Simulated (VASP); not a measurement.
# RaTe: single point with PBE

Crystal: RaTe.

```xyz
2
Lattice="4.9410 0.0000 0.0000 -2.4705 4.2790 0.0000 0.0000 0.0000 4.5246" Properties=species:S:1:pos:R:3 pbc="T T T"
Ra    0.0000    0.0000    0.0000
Te    2.4705    1.4263    2.2623
```

| Quantity | Value |
| --- | --- |
| Program | VASP 6.6.1 |
| Task | single point |
| Functional | PBE |
| Potentials or basis | VASP PAW PBE potentials, release 64 (Ra_sv, Te) |
| Cutoff | 520 eV |
| k mesh | 4 × 4 × 4 |
| Occupations | gaussian, width 0.05 eV |
| Spin | no spin polarisation |

The pressure is 0.0 GPa and the band gap on the k mesh is 1.58 eV.

Levels at points of the mesh, in eV from the valence-band top:
| k point | band 6 | band 7 | band 8 | band 9 | band 10 | band 11 |
| --- | --- | --- | --- | --- | --- | --- |
| (0.00, 0.00, 0.00) | -0.65 | -0.65 | 0.00 | 1.58 | 2.01 | 4.70 |
| (0.50, 0.00, 0.00) | -2.14 | -0.52 | -0.45 | 1.88 | 4.53 | 4.88 |
| (0.00, 0.00, 0.50) | -2.58 | -0.52 | -0.52 | 3.33 | 3.33 | 4.01 |
| (0.50, 0.00, 0.50) | -1.64 | -1.22 | -1.06 | 2.67 | 4.15 | 5.74 |

Run time: 17 s on 1 thread of AMD EPYC 9R45 96-Core Processor (Zen 5) (shared host), peak memory 0.21 GiB.

Caveat: spin-orbit coupling is left out, which moves the levels of the heavy elements. A k mesh can miss the band edges.
